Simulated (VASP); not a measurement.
CoO: single point with PBE

The system is CoO.

```
CELL_PARAMETERS angstrom
0.00000 2.30825 2.30825
4.55271 2.30825 2.30825
4.55271 4.61651 0.00000
ATOMIC_POSITIONS crystal
Co 0.00000 0.00000 0.00000
Co 0.00000 0.00000 0.50000
O 0.25000 0.25000 0.00000
O 0.25000 0.25000 0.50000
```

This cell differs from its parent crystal: volume scaled by 1.070.

| Quantity | Value |
| --- | --- |
| Program | VASP 6.6.1 |
| Task | single point |
| Functional | PBE |
| Potentials or basis | VASP PAW PBE potentials, release 64 (Co, O) |
| Cutoff | 520 eV |
| k mesh | 12 × 12 × 6 |
| Occupations | gaussian, width 0.05 eV |
| Spin | collinear spin, antiferromagnetic start |
| Starting moments | [2.31, -2.31, 0.0, 0.0] μB |
| Dipole correction | no |
| Further INCAR settings | ALGO = Normal; EDIFF = 1e-07; NBANDS = 27 |

```yaml
Pressure: -7.8 GPa
Net_moment: 0.00 μB per cell
Site_moments: Co +2.28, -2.28; O +0.00 μB
Valence_electrons_inside_the_program's_atomic_spheres: Co 7.91; O 4.97
```

Stress tensor (GPa, compression positive):
```
-7.71  0.00  0.00
 0.00 -7.83  0.00
 0.00  0.00 -7.83
```

Levels at points of the mesh, in eV from the Fermi level:
Spin up:
| k point | band 13 | band 14 | band 15 | band 16 | band 17 | band 18 |
| --- | --- | --- | --- | --- | --- | --- |
| (0.00, 0.00, 0.00) | -1.24 | -0.76 | -0.59 | 0.04 | 1.38 | 1.70 |
| (0.50, 0.00, 0.00) | -1.36 | -0.65 | -0.31 | 0.68 | 1.12 | 1.38 |
| (0.50, 0.50, 0.00) | -1.61 | -0.55 | -0.51 | 0.08 | 0.08 | 0.76 |
| (0.00, 0.00, 0.50) | -1.47 | -0.61 | 0.00 | 0.56 | 0.57 | 1.43 |
| (0.50, 0.00, 0.50) | -1.61 | -0.54 | -0.02 | 0.01 | 0.01 | 0.80 |
| (0.00, 0.50, 0.50) | -0.91 | -0.78 | -0.18 | 1.21 | 1.51 | 1.51 |
Spin down:
| k point | band 11 | band 12 | band 13 | band 14 | band 15 | band 16 | band 17 | band 18 | band 19 | band 20 |
| --- | --- | --- | --- | --- | --- | --- | --- | --- | --- | --- |
| (0.00, 0.00, 0.00) | -1.95 | -1.24 | -1.24 | -0.76 | -0.59 | 0.04 | 1.38 | 1.70 | 1.70 | 5.27 |
| (0.50, 0.00, 0.00) | -1.85 | -1.48 | -1.36 | -0.65 | -0.31 | 0.68 | 1.12 | 1.38 | 5.20 | 5.59 |
| (0.50, 0.50, 0.00) | -2.02 | -1.90 | -1.61 | -0.55 | -0.51 | 0.08 | 0.08 | 0.76 | 5.26 | 5.26 |
| (0.00, 0.00, 0.50) | -1.99 | -1.87 | -1.47 | -0.61 | 0.00 | 0.56 | 0.57 | 1.43 | 4.98 | 5.30 |
| (0.50, 0.00, 0.50) | -2.67 | -1.89 | -1.61 | -0.54 | -0.02 | 0.01 | 0.01 | 0.80 | 6.93 | 6.93 |
| (0.00, 0.50, 0.50) | -2.07 | -0.91 | -0.91 | -0.78 | -0.18 | 1.21 | 1.51 | 1.51 | 2.79 | 2.96 |

Run time: 9.3 min on 1 thread of Oxide Virtual Turin-like Processor, on a shared host, peak memory 0.34 GiB.

Caveat: semilocal functionals often make such compounds metallic where correlation or magnetic order opens a gap, which also shifts bond lengths.
